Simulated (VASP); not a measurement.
A run of VASP 6.6.1:

Contents of POSCAR:

```
Al2Ru
1.0
    0.0529171655      3.9973273993      4.2901603360
    2.4116476635      0.0228694021      4.2977297097
    2.3629294666      3.9769337790      0.0468751789
Al Ru
4 2
Direct
    0.0890265550      0.4259200438      0.0860103818
    0.4478321140      0.0624033042      0.3702542786
    0.1895570851      0.8171346838      0.1546400665
    0.7781889778      0.1697987011      0.8929503318
    0.7401826596      0.7465081934      0.7642399612
    0.5098601743      0.4707150283      0.4832243085
```

The input INCAR.step1:

```
  PREC = Accurate
  ENCUT = 520
  ISMEAR = 0
  SIGMA = 0.01
  LREAL = F
  LASPH = T
  NELM = 80
  NBANDS = 29
  GGA = PE
  ALGO = Normal
  EDIFF = 1E-4
  LWAVE = T
  LCHARG = F
```

INCAR.step2

```
  PREC = Accurate
  ENCUT = 520
  EDIFF = 1E-6
  ISMEAR = 0
  SIGMA = 0.01
  LREAL = F
  LASPH = T
  NELM = 80
  ALGO = Normal
  ISIF = 2
  LWAVE = F
  LCHARG = F
  METAGGA = R2SCAN
  LMIXTAU = T
  NBANDS = 29
  ISTART = 1
```

KPOINTS

```
regular mesh
0
Gamma
  2 2 2
```

Potentials or basis: VASP PAW PBE potentials, release 64 (Al, Ru_pv).

Run with:

```sh
$ cat potpaw_PBE.64/Al/POTCAR potpaw_PBE.64/Ru_pv/POTCAR > POTCAR
$ cp INCAR.step1 INCAR
$ mpirun -np 1 vasp_std > vasp.out
$ cp INCAR.step2 INCAR
$ mpirun -np 1 vasp_std > vasp.out
```

Hardware: 1 thread of Intel(R) Xeon(R) Platinum 8488C (Sapphire Rapids), on a shared host.

Q: How long does it take, and how much memory?

A: It took 86 s on 1 thread of Intel(R) Xeon(R) Platinum 8488C (Sapphire Rapids), on a shared host, peak memory 0.25 GiB. Counts: k points 8.
